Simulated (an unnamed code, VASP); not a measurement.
# ZnO: VASP beside the unnamed code

```xyz
4
Lattice="3.2707 0.0000 0.0000 -1.6354 2.8325 0.0000 0.0000 0.0000 17.5000" Properties=species:S:1:pos:R:3 pbc="T T T"
Zn    0.0000    1.8884    4.5000
Zn    3.2707    0.0000    8.0000
O     1.6354    0.9442    4.5000
O     4.9061   -0.9442    8.0000
```

Alike in both runs: task single point; functional PBE; dispersion D3(BJ); k mesh 9 × 9 × 1; occupations gaussian, width 0.05 eV; no spin polarisation.

|  | VASP | unnamed code |
| --- | --- | --- |
| version | VASP 6.6.1 | unnamed code |
| potentials or method | VASP PAW PBE potentials, release 64 (Zn, O), cutoff 520 eV | scalar-relativistic, plane waves, PAW |
| valence electrons in the cell | 36 | 36 |

|  | VASP | unnamed code | unnamed code less VASP |
| --- | --- | --- | --- |
| gap on the k mesh at the Fermi level (eV) | 1.21 | 1.21 | -0.002 |
| least direct gap on the mesh (eV) | 1.21 | 1.21 | -0.002 |
| rms of the force components (eV/Å) | 0.055 | 0.055 | +0.0003 |

Cost of the runs:

|  | VASP | unnamed code |
| --- | --- | --- |
| wall time | not given | 3.4 s |
| run on | 1 core | 1 thread |
| processor | Intel Xeon 8259CL | Arm Neoverse V2 |
| launch command | `mpirun -np 1 vasp_std > vasp.out` | `dft run input.yaml --threads 1 --pin off --max-ram 3072MiB --backend cpu --events-out ev --progress --plain --runs-dir out` |

Each time is that of a single run on a shared host, so it is rough. A run may also have computed things that aren't shown. The unnamed code was a development build.
